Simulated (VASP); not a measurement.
The system is C.

```
C
1.0
     0.00000    1.80928    1.80928
     1.80928    0.00000    1.80928
     1.80928    1.80928    0.00000
C
2
Direct
  0.00000 0.00000 0.00000
  0.25000 0.25000 0.25000
```

This cell differs from its parent crystal: functional pbesol, volume scaled by 1.04.

Base run:

```yaml
Program: VASP 6.6.1
Functional: PBEsol
Potentials_or_basis: VASP PAW PBE potentials, release 64 (C)
Cutoff: 600 eV
k_mesh: 13 × 13 × 13
Occupations: fermi-dirac, width 0.05 eV
Spin: no spin polarisation
```

Its results: band gap on the k mesh 3.92 eV, indirect (least direct gap 5.42 eV); pressure -21.8 GPa.

Problem. The run is repeated on the same cell with these changes: cutoff from 600 eV to 520 eV; further incar settings from ALGO = Normal; EDIFF = 1e-06; NBANDS = 11 to ALGO = Normal; EDIFF = 1e-08; NBANDS = 11. What comes out?

Solution. Band gap on the k mesh 3.92 eV, indirect (least direct gap 5.42 eV); pressure -21.2 GPa.

Caveats: the PAW data sets were made with another functional, which shifts forces and pressure a little.

A k mesh can miss the band edges.

Run times: of two timed runs behind this (inputs of 2 atoms), the shorter took 13 s of wall time and the longer 16 s, on one MPI rank of AMD EPYC 7R43 (Zen 3). Among them: PBEsol single point, 13 s. Launch command: `mpirun -np 1 vasp_std > vasp.out`. The hosts were shared, so the times are rough.
